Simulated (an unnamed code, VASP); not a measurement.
**Al5CrN6 in VASP and in the unnamed code**

```
Al Cr N
1.0
     2.89582    0.00000    0.00000
     0.00000    2.89582    0.00000
     0.00000    0.00000   12.26177
Al Cr N
5 1 6
Direct
  0.00000 0.00000 0.83195
  0.00000 0.00000 0.16805
  0.50000 0.50000 0.33489
  0.00000 0.00000 0.50000
  0.50000 0.50000 0.66511
  0.50000 0.50000 0.00000
  0.00000 0.00000 0.00000
  0.50000 0.50000 0.16989
  0.00000 0.00000 0.33463
  0.50000 0.50000 0.50000
  0.00000 0.00000 0.66537
  0.50000 0.50000 0.83011
```

Alike in both runs: functional PBE; k mesh 6 × 6 × 2; occupations gaussian, width 0.1 eV; collinear spin.

The unnamed code relaxed the structure, and its values are those at the end. VASP's run is a single point on that final structure, the one shown.

|  | VASP | unnamed code |
| --- | --- | --- |
| version | VASP 6.6.1 | unnamed code |
| potentials or method | VASP PAW PBE potentials, release 64 (Al, Cr_sv, N) | scalar-relativistic, plane waves, PAW |
| plane-wave cutoff (eV) | 700 | 420 |
| valence electrons in the cell | 59 | 59 |

VASP gave:

| Item | Value |
| --- | --- |
| gap on the k mesh at the Fermi level (eV) | none |
| pressure (GPa) | -0.5 |
| net moment per atom (μB) | 0.25 |
| size of the moment on the site where the two differ most (μB) | 2.50 |

Task: What did the unnamed code give for the same quantities?

Result: gap on the k mesh at the Fermi level (eV): none; pressure (GPa): 0.0; net moment per atom (μB): 0.25; size of the moment on the site where the two differ most (μB): 2.32.

Site moments also hang on the region over which each program counts them. A gap of «none» marks a metal or a gap that the smearing closes.

The k mesh is coarse, so the values compare programs but aren't converged.

Time and hardware:

- unnamed code: 7.4 min of wall time on 1 thread of an Intel Xeon at 2.5 GHz (Skylake/Cascade Lake), started by `dft run input.yaml --threads 1 --pin off --max-ram 2560MiB --backend cpu --events-out ev --progress --plain --runs-dir out`.

Each run was timed once on a shared host, so it is rough. The unnamed code's time covers its whole relaxation, of 9 steps. The unnamed code was a development build.
